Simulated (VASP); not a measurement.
A run of VASP 6.6.1 is set up as follows.

File INCAR:

```
SYSTEM = RbBr
  PREC = Accurate
  ENCUT = 600
  EDIFF = 1E-6
  ISMEAR = -1
  SIGMA = 0.05
  LREAL = .FALSE.
  LASPH = .TRUE.
  NELM = 80
  ALGO = Normal
  ISIF = 3
  LWAVE = .FALSE.
  LCHARG = .FALSE.
  GGA = PE
  IBRION = 2
  NSW = 80
  EDIFFG = -0.02
```

File KPOINTS:

```
regular mesh
0
G
  5 5 5
  0 0 0
```

POSCAR

```
RbBr
1.0
    0.0000000000      3.4270000000      3.4270000000
    3.4270000000      0.0000000000      3.4270000000
    3.4270000000      3.4270000000      0.0000000000
Rb Br
1 1
Direct
    0.0000000000      0.0000000000      0.0000000000
    0.5000000000      0.5000000000      0.5000000000
```

Potentials or basis: VASP PAW PBE potentials, release 64 (Rb_sv, Br).

Run with:

```sh
$ cat potpaw_PBE.64/Rb_sv/POTCAR potpaw_PBE.64/Br/POTCAR > POTCAR
$ mpirun -np 1 vasp_std > vasp.out
```

(1) What does it give for the relaxed cell?

(2) Predict the relaxed volume.

## Answers

(1) a = 4.970 Å, b = 4.970 Å, c = 4.970 Å, α = 60.00°, β = 60.00°, γ = 60.00°.

(2) 43.41 Å³/atom.

Run time: the PBE cell relaxation behind this (2 atoms in its input) took 41 s of wall time on one MPI rank of Intel Xeon Platinum 8488C (Sapphire Rapids). The host was shared with other jobs, which can slow a run.
